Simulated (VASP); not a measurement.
# GaAs (I-4m2) in VASP: further runs

The runs below take GaAs through single point, with r2SCAN.

Everything below comes from runs of VASP 6.6.1. Logs are shortened: lines on timing, memory, paths and dates and some standing lists are left out, and cuts for length are marked.

### Step 1. The cell of the first run

The structure is tetragonal, space group I-4m2 (No. 119). The conventional cell has a = 4.007 Å, b = 4.007 Å, c = 5.922 Å, α = 90.00°, β = 90.00°, γ = 90.00°. Within 3.3 Å of Ga (site symmetry -4m2) lie 4 As at 2.49 Å. Within 3.3 Å of As (site symmetry -4m2) lie 4 Ga at 2.49 Å.

### Step 2. Single point, r2SCAN (uniaxial x strain +4.5%)

POSCAR reads:

```
GaAs
1.0
    0.0000000000      2.8330831925      2.8330831925
    2.9611385528      0.0000000000      2.8330831925
    2.9611385528      2.8330831925      0.0000000000
Ga As
1 1
Direct
    0.0000000000      0.0000000000      0.0000000000
    0.2500000000      0.2500000000      0.2500000000
```

INCAR.step1 reads:

```
ALGO = Normal
EDIFF = 1E-5
ENCUT = 560
GGA = PE
GGA_COMPAT = False
ISMEAR = -1
LASPH = True
LCHARG = False
LREAL = False
LWAVE = True
NBANDS = 21
NELM = 120
PREC = Accurate
SIGMA = 0.02
```

INCAR.step2 reads:

```
ALGO = Normal
EDIFF = 1E-6
ENCUT = 560
GGA_COMPAT = False
ISIF = 2
ISMEAR = -1
ISTART = 1
LASPH = True
LCHARG = False
LMIXTAU = True
LREAL = False
LWAVE = False
METAGGA = R2SCAN
NBANDS = 21
NELM = 120
PREC = Accurate
SIGMA = 0.02
```

KPOINTS reads:

```
k-points
0
Gamma
  8 8 8
```

Potentials or basis: VASP PAW PBE potentials, release 64 (Ga_d, As_d).

Command:

```bash
$ cat potpaw_PBE.64/Ga_d/POTCAR potpaw_PBE.64/As_d/POTCAR > POTCAR
$ cp INCAR.step1 INCAR
$ mpirun -np 1 vasp_std > vasp.out
$ cp INCAR.step2 INCAR
$ mpirun -np 1 vasp_std > vasp.out
```

OUTCAR:

```text
EDIFF = 1E-6
   ENCUT = 560
   ISIF = 2
   ISMEAR = -1
   ISTART = 1
   LASPH = True
   LREAL = False
   METAGGA = R2SCAN
   NELM = 120
   PREC = Accurate

 ion  position               nearest neighbor table
   1  0.000  0.000  0.000-   2 2.49   2 2.49   2 2.49   2 2.49
   2  0.250  0.250  0.250-   1 2.49   1 2.49   1 2.49   1 2.49

  LATTYP: Found a body centered tetragonal cell.
 ALAT       =     4.0065846742
 C/A-ratio  =     1.4781360154

  Lattice vectors:

 A1 = (   2.9611385528,   0.0000000000,   2.8330831925)
 A2 = (   2.9611385528,   0.0000000000,  -2.8330831925)
 A3 = (  -2.9611385528,   2.8330831925,   0.0000000000)

Analysis of symmetry for initial positions (statically):
=====================================================================
 Subroutine PRICEL returns:
 Original cell was already a primitive cell.

 Routine SETGRP: Setting up the symmetry group for a
 body centered tetragonal supercell.

 Subroutine GETGRP returns: Found  8 space group operations
 (whereof  8 operations were pure point group operations)
 out of a pool of 16 trial point group operations.

The static configuration has the point symmetry D_2d.

Analysis of symmetry for dynamics (positions and initial velocities):
=====================================================================
 Subroutine PRICEL returns:
 Original cell was already a primitive cell.

 Routine SETGRP: Setting up the symmetry group for a
 body centered tetragonal supercell.

 Subroutine GETGRP returns: Found  8 space group operations
 (whereof  8 operations were pure point group operations)
 out of a pool of 16 trial point group operations.

The dynamic configuration has the point symmetry D_2d.

 Subroutine INISYM returns: Found  8 space group operations
 (whereof  8 operations are pure point group operations),
 and found     1 'primitive' translations

----------------------------------------------------------------------------------------

                                     Primitive cell

  volume of cell :      47.5343

  direct lattice vectors                    reciprocal lattice vectors
     0.000000000  2.833083193  2.833083193    -0.168853970  0.176486169  0.176486169
[... 73 lines left out ...]
   ions per type =               1   1
   NGX,Y,Z   is equivalent  to a cutoff of  13.28, 12.98, 12.98 a.u.
   NGXF,Y,Z  is equivalent  to a cutoff of  26.56, 25.96, 25.96 a.u.
 SYSTEM =  unknown system
   PREC   = accura    normal or accurate (medium, high low for compatibility)
   ISTART =      1    job   : 0-new  1-cont  2-samecut
   ICHARG =      0    charge: 1-file 2-atom 10-const
   ISPIN  =      1    spin polarized calculation?
   LNONCOLLINEAR =      F non collinear calculations
   LSORBIT =      F    spin-orbit coupling
   LASPH  =      T    aspherical Exc in radial PAW
   ENCUT  =  560.0 eV  41.16 Ry    6.42 a.u.   7.73  7.91  7.91*2*pi/ulx,y,z
   NELM   =    120;   NELMIN=  2; NELMDL=  0     # of ELM steps
   EDIFF  = 0.1E-05   stopping-criterion for ELM
   LREAL  =      F    real-space projection
   EDIFFG = 0.1E-04   stopping-criterion for IOM
   NSW    =      0    number of steps for IOM
   IBRION =     -1    ionic relax: 0-MD 1-quasi-New 2-CG
   NFREE  =      0    steps in history (QN), initial steepest desc. (CG)
   ISIF   =      2    stress and relaxation
   ISYM   =      2    0-nonsym 1-usesym 2-fastsym
   POTIM  = 0.5000    time-step for ionic-motion
   TEBEG  =    0.0;   TEEND  =   0.0 temperature during run
   PSTRESS=    0.0 pullay stress
   NELECT =      28.0000    total number of electrons
   NUPDOWN=      -1.0000    fix difference up-down
   EMIN   =  10.00;   EMAX   =-10.00  energy-range for DOS
   EFERMI =   0.00;   METHOD = LEGACY
   ISMEAR =    -1;   SIGMA  =   0.02  broadening in eV -4-tet -1-fermi 0-gaus
   EFERMI_NEDOS =   21; number of points for ismear=-14 and -15
   IALGO  =     38    algorithm
   IMIX   =      4    mixing-type and parameters
     AMIX     =   0.40;   BMIX     =  1.00
     AMIX_MAG =   1.60;   BMIX_MAG =  1.00
  volume/ion in A,a.u.               =      23.77       160.39
  Fermi-wavevector in a.u.,A,eV,Ry     =   1.372329  2.593327 25.623690  1.883288
  Thomas-Fermi vector in A             =   2.497946
   LORBIT       =      0    0 simple, 1 ext, 2 COOP (PROOUT), +10 PAW based schemes
   METAGGA = R2SCAN    functional components
   LHFCALC =     F    Hartree Fock is set to
   AEXX    =    0.0000 exact exchange contribution
   IVDW    =     0    specifies the selected vdW correction
   LEPSILON=     F    determine dielectric tensor
   LRPA    =     F    only Hartree local field effects (RPA)
 non-spin polarized calculation
  energy-cutoff  :      560.00
  volume of cell :       47.53
 maximum number of plane-waves:      1448
   NGX = 15   NGY = 15   NGZ = 15

 number of electron      28.0000010 magnetization

 Free energy of the ion-electron system (eV)
  ---------------------------------------------------
  ext. energy  EPLUGINS =         0.00000000
  ---------------------------------------------------
  free energy    TOTEN  =       -27.05134508 eV

  energy without entropy =      -27.05134506  energy(sigma->0) =      -27.05134507

 E-fermi :   2.7924     XC(G=0): -10.5300

 val. band max:        2.5483846584   @ k =   0.0000   0.0000   0.0000
 cond. band min:       3.0225654701   @ k =   0.0000   0.0000   0.0000
 fundamental gap:      0.4741808117
 Fermi energy:         2.7924180288

 k-point     1 :       0.0000    0.0000    0.0000
  band No.  band energies     occupation
      1     -33.3680      2.00000
      2     -33.3680      2.00000
      3     -33.3634      2.00000
      4     -33.3579      2.00000
      5     -33.3524      2.00000
      6     -12.7109      2.00000
[... 565 lines left out ...]
     20      12.5908      0.00000
     21      14.0820      0.00000

 [... further k-points ...]
[... 5 lines left out ...]
  --------------------------------------------------------------------------------------
  -------------------------------------------------------------------------------------
  Total       -1.4603422     -0.5332345     -0.5332345      0.0000000      0.0000000     -0.0000000
  in kB      -49.2218388    -17.9730358    -17.9730358      0.0000000      0.0000000     -0.0000000
  external PRESSURE =     -28.3893035 kB  Pullay stress =       0.0000000 kB

 VOLUME and BASIS-vectors are now :
 -----------------------------------------------------------------------------
  energy-cutoff  :      560.00
  volume of cell :       47.53
      direct lattice vectors                 reciprocal lattice vectors
     0.000000000  2.833083193  2.833083193    -0.168853970  0.176486169  0.176486169
     2.961138553  0.000000000  2.833083193     0.168853970 -0.176486169  0.176486169
     2.961138553  2.833083193  0.000000000     0.168853970  0.176486169 -0.176486169

 POSITION                                       TOTAL-FORCE (eV/Angst)
 -----------------------------------------------------------------------------------
      0.00000      0.00000      0.00000         0.000000     -0.000000     -0.000000
      1.48057      1.41654      1.41654        -0.000000      0.000000      0.000000
 -----------------------------------------------------------------------------------
    total drift:                               -0.000002      0.000001      0.000001

  FREE ENERGIE OF THE ION-ELECTRON SYSTEM (eV)
  ---------------------------------------------------
  free  energy   TOTEN  =       -27.0513450820 eV

  energy  without entropy=      -27.0513450618  energy(sigma->0) =      -27.05134507
```

Run time: 7.1 min. Hardware: 1 thread of AMD EPYC 7R43 (Zen 3), shared host; peak memory 0.19 GiB.

What came out:

| Quantity | Value |
| --- | --- |
| Free energy | -27.0513 eV |
| Pressure | -2.8 GPa |
| Band gap on the k mesh | 0.47 eV |

Caveat: the cell differs from its parent crystal (uniaxial x strain +4.5%); semilocal functionals underestimate gaps, and a narrow one can read as zero; the PAW data sets were made with another functional, which shifts forces and pressure a little.

### Step 3. Single point, r2SCAN (biaxial xy strain +2.5%)

POSCAR reads:

```
GaAs
1.0
    0.0000000000      2.9050435056      2.8330831925
    2.9050435056      0.0000000000      2.8330831925
    2.9050435056      2.9050435056      0.0000000000
Ga As
1 1
Direct
    0.0000000000      0.0000000000      0.0000000000
    0.2500000000      0.2500000000      0.2500000000
```

INCAR.step1 reads:

```
PREC     = Accurate       # precision mode
ENCUT    = 560            # plane-wave cutoff, eV
ISMEAR   = -1             # smearing method
SIGMA    = 0.02           # smearing width, eV
LREAL    = F              # projectors in reciprocal space
LASPH    = T              # aspherical terms in the spheres
NELM     = 120            # most SCF steps
NBANDS   = 21             # bands
GGA      = PE             # functional
ALGO     = Normal         # electronic algorithm
EDIFF    = 1E-5           # SCF threshold, eV
LWAVE    = T              # write WAVECAR
LCHARG   = F              # write CHGCAR
GGA_COMPAT= F
```

INCAR.step2 reads:

```
PREC     = Accurate       # precision mode
ENCUT    = 560            # plane-wave cutoff, eV
EDIFF    = 1E-6           # SCF threshold, eV
ISMEAR   = -1             # smearing method
SIGMA    = 0.02           # smearing width, eV
LREAL    = F              # projectors in reciprocal space
LASPH    = T              # aspherical terms in the spheres
NELM     = 120            # most SCF steps
ALGO     = Normal         # electronic algorithm
ISIF     = 2              # what is computed and relaxed
LWAVE    = F              # write WAVECAR
LCHARG   = F              # write CHGCAR
METAGGA  = R2SCAN         # meta-GGA
LMIXTAU  = T            
NBANDS   = 21             # bands
ISTART   = 1            
GGA_COMPAT= F
```

KPOINTS reads:

```
regular mesh
0
Gamma
  8 8 8
```

Potentials or basis: VASP PAW PBE potentials, release 64 (Ga_d, As_d).

Command:

```bash
$ cat potpaw_PBE.64/Ga_d/POTCAR potpaw_PBE.64/As_d/POTCAR > POTCAR
$ cp INCAR.step1 INCAR
$ mpirun -np 1 vasp_std > vasp.out
$ cp INCAR.step2 INCAR
$ mpirun -np 1 vasp_std > vasp.out
```

Wall time 97 s (1 thread of Intel Xeon 6975P-C (Granite Rapids), shared host); peak memory 0.22 GiB.

Results (log left out):

```yaml
Free_energy: -27.0553 eV
Pressure: -3.2 GPa
Band_gap_on_the_k_mesh: 0.44 eV
```

Stress tensor (GPa, compression positive):
```
-3.70  0.00  0.00
 0.00 -3.70  0.00
 0.00  0.00 -2.11
```

Levels at points of the mesh, in eV from the valence-band top:
```tsv
k point	band 11	band 12	band 13	band 14	band 15	band 16	band 17	band 18
(0.00, 0.00, 0.00)	-12.90	-0.14	-0.14	0.00	0.44	3.89	3.96	3.96
(0.50, 0.00, 0.00)	-11.22	-6.60	-1.29	-1.09	1.08	4.80	4.97	8.11
(0.50, 0.50, 0.00)	-10.46	-6.72	-2.77	-2.77	1.66	1.71	10.31	10.31
(0.50, 0.00, 0.50)	-10.55	-6.87	-2.62	-2.60	1.82	1.95	10.19	10.34
```

Caveat: the cell differs from its parent crystal (biaxial xy strain +2.5%); the cell stands under tension; semilocal functionals underestimate gaps, and a narrow one can read as zero; the PAW data sets were made with another functional, which shifts forces and pressure a little.
